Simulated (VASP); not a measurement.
A run of VASP 6.6.1 is set up as follows.

Contents of INCAR:

```
PREC     = Accurate       # precision mode
ENCUT    = 500            # plane-wave cutoff, eV
EDIFF    = 1E-6           # SCF threshold, eV
ISMEAR   = -1             # smearing method
SIGMA    = 0.05           # smearing width, eV
LREAL    = False          # projectors in reciprocal space
LASPH    = True           # aspherical terms in the spheres
NELM     = 200            # most SCF steps
ALGO     = Normal         # electronic algorithm
ISIF     = 2              # what is computed and relaxed
LWAVE    = False          # write WAVECAR
LCHARG   = False          # write CHGCAR
ISPIN    = 2              # spin polarisation
MAGMOM   = 0.5            # initial moments
LORBIT   = 11             # projections on sites
LMAXMIX  = 4              # l up to which the mixer works
LDAU     = True           # DFT+U
LDAUTYPE = 2            
LDAUL    = 2              # shell
LDAUU    = 6              # U, eV
LDAUJ    = 0            
LDAUPRINT= 1            
GGA      = RE             # functional
NBANDS   = 16             # bands
GGA_COMPAT= False
```

Contents of KPOINTS:

```
Automatic mesh
0
Gamma
  16 16 16
```

POSCAR

```
Nb
1.0
   -1.6639500000      1.6639500000      1.6639500000
    1.6639500000     -1.6639500000      1.6639500000
    1.6639500000      1.6639500000     -1.6639500000
Nb
1
Direct
    0.0000000000      0.0000000000      0.0000000000
```

Potentials or basis: VASP PAW PBE potentials, release 64 (Nb_sv).

Run with:

```bash
$ cat potpaw_PBE.64/Nb_sv/POTCAR > POTCAR
$ mpirun -np 1 vasp_std > vasp.out
```

(1) Predict the net moment.

(2) What does it give for the pressure?

(3) Estimate the site moments.

Answers

(1) 0.23 μB per cell.

(2) 16.4 GPa.

(3) Nb +0.15 μB.

Caveat: the cell stands under pressure; a moment this small can come from the mesh or the smearing; the PAW data sets were made with another functional, which shifts forces and pressure a little; the U is typed as a test and isn't derived for this compound.

Timing: the revPBE+U single point behind this took 78 s on one MPI rank of Intel Xeon 8481C. The host was shared with other jobs, which can slow a run.
